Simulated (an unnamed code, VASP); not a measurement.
## Two plane-wave programs on HPbNO4

```
H Pb N O
1.0
     3.85404    0.14384    0.09012
    -0.25320    5.52698    0.16471
    -0.48197   -1.92720    5.72025
H Pb N O
1 1 1 4
Cartesian
  -0.0083 2.5983 3.2335
  2.1473 2.6778 1.0046
  2.8237 3.6046 5.7249
  -0.4057 -0.9417 5.0623
  2.7256 -0.0852 0.8025
  -0.5912 2.3982 5.1009
  0.1280 2.5704 2.2622
```

Alike in both runs: task relaxation of cell and atoms; functional PBE; k mesh 5 × 4 × 4; occupations fermi-dirac, width 0.05 eV; no spin polarisation.

```csv
,VASP,unnamed code
version,VASP 6.6.1,unnamed code
potentials or method,"VASP PAW PBE potentials, release 64 (H, Pb_d, N, O)",unnamed-code PAW
plane-wave cutoff (eV),600,420
valence electrons in the cell,44,44
```

|  | VASP | unnamed code | unnamed code less VASP |
| --- | --- | --- | --- |
| gap on the k mesh at the Fermi level, each at its own relaxed structure (eV) | 3.04 | 3.14 | +0.104 |
| relaxed volume (Å³/atom) | 17.29 | 17.65 | +0.357 |
| relaxed length of the cell vector where the two differ most in proportion (Å) | 5.975 | 6.055 | +0.0808 |

Spin-orbit coupling is off throughout. Noted on VASP's run: the standard files for N, O and F lose accuracy on very short bonds. Noted on the unnamed code's run: odd divisions of the mesh miss points on the zone boundary, where band edges often lie, so the gap on the mesh can be too wide; the plane-wave basis is chosen anew once the cell has moved, so the energies of steps on either side of that aren't comparable.

Cost of the runs:

|  | VASP | unnamed code |
| --- | --- | --- |
| wall time | not given | 2 s |
| run on | 1 core | 8 threads |
| processor | Intel Xeon Platinum 8488C (Sapphire Rapids) | AMD EPYC 9R45 (Zen 5) |
| launch command | `mpirun -np 1 vasp_std > vasp.out` | `dft run input.yaml --threads 8 --pin off --max-ram 20480MiB --backend cpu --events-out ev --progress --plain --runs-dir out` |

Each time is that of a single run on a host shared with other jobs, which can slow it. The unnamed code's time covers its whole relaxation, of 2 steps. The unnamed code was a development build.
